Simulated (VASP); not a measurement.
Wanted: the native input for a VASP 6.6.1 run.

* Task: single point
* Functional: PBE
* Potentials or basis: VASP PAW PBE potentials, release 64 (Cd, Se)
* Cutoff: 500 eV
* k mesh: 5 × 5 × 3
* Occupations: gaussian, width 0.01 eV
* Spin: no spin polarisation
* Dipole correction: no
* Further INCAR settings: ALGO = Normal; EDIFF = 1e-06; NBANDS = 26

The structure of CdSe lies in POSCAR:

```
CdSe
1.0
    4.3000000000      0.0000000000      0.0000000000
   -2.1500000000      3.7239092363      0.0000000000
    0.0000000000      0.0000000000      7.0200000000
Cd Se
2 2
Direct
    0.3333330000      0.6666670000      0.0000000000
    0.6666670000      0.3333330000      0.5000000000
    0.3333330000      0.6666670000      0.3850000000
    0.6666670000      0.3333330000      0.8850000000
```

One way to write it, as run:

INCAR

```
PREC     = Accurate       # precision mode
ENCUT    = 500            # plane-wave cutoff, eV
EDIFF    = 1E-6           # SCF threshold, eV
ISMEAR   = 0              # smearing method
SIGMA    = 0.01           # smearing width, eV
LREAL    = False          # projectors in reciprocal space
LASPH    = True           # aspherical terms in the spheres
NELM     = 120            # most SCF steps
ALGO     = Normal         # electronic algorithm
ISIF     = 2              # what is computed and relaxed
LWAVE    = False          # write WAVECAR
LCHARG   = False          # write CHGCAR
GGA      = PE             # functional
NBANDS   = 26             # bands
GGA_COMPAT= False
```

KPOINTS

```
Automatic mesh
0
Gamma
  5 5 3
```

Potentials or basis: VASP PAW PBE potentials, release 64 (Cd, Se).

The run is started by

```sh
$ cat potpaw_PBE.64/Cd/POTCAR potpaw_PBE.64/Se/POTCAR > POTCAR
$ mpirun -np 1 vasp_std > vasp.out
```

Results of the run:

```
Pressure               : 3.4 GPa
Largest force          : 0.295 eV/Å
Band gap on the k mesh : 0.70 eV
```

Caveat: the cell stands under pressure; semilocal functionals underestimate gaps, and a narrow one can read as zero.

Run time: 37 s on 1 thread of Intel Xeon 8481C, on a shared host, peak memory 0.23 GiB.
